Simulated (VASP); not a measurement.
Input of a VASP 6.6.1 run:

The input INCAR:

```
SYSTEM = HfB
  PREC = Accurate
  ENCUT = 520
  EDIFF = 1E-6
  ISMEAR = 0
  SIGMA = 0.1
  LREAL = .False.
  LASPH = .True.
  NELM = 80
  ALGO = Normal
  ISIF = 2
  LWAVE = .False.
  LCHARG = .False.
  GGA = PE
  NBANDS = 21
```

Contents of KPOINTS:

```
Automatic mesh
0
Gamma
  12 12 10
  0 0 0
```

POSCAR

```
HfB
1.0
    2.4168983057      2.4168983057      0.0000000000
   -2.4168983057      2.4168983057      0.0000000000
    0.2050806218      0.2050806218      4.8337966114
Hf B
2 2
Direct
    0.5000000000      0.5000000000      0.0000000000
    0.0000000000      0.0000000000      0.5000000000
    0.0000000000      0.0000000000      0.0000000000
    0.5000000000      0.5000000000      0.5000000000
```

Potentials or basis: VASP PAW PBE potentials, release 64 (Hf_pv, B).

Run with:

```bash
$ cat potpaw_PBE.64/Hf_pv/POTCAR potpaw_PBE.64/B/POTCAR > POTCAR
$ mpirun -np 1 vasp_std > vasp.out
```

Q: Estimate the band gap on the k mesh.

A: Zero (band 13 reaches 6.26 eV, above the bottom of band 14 at 3.06 eV).

Q: Estimate the pressure.

A: 0.1 GPa.

Stress tensor (GPa, compression positive):
```
 0.10 -0.27 -2.34
-0.27  0.10 -2.34
-2.34 -2.34  0.00
```

Caveat: the cell differs from its parent crystal (shear of c along a, cell held: +6.0 %); spin-orbit coupling is left out, which moves the levels of the heavy elements.

Run time: the PBE single point behind this (4 atoms in its input) took 2.8 min of wall time on one MPI rank of Intel Xeon 6975P-C (Granite Rapids). The host was shared, so the time is rough.
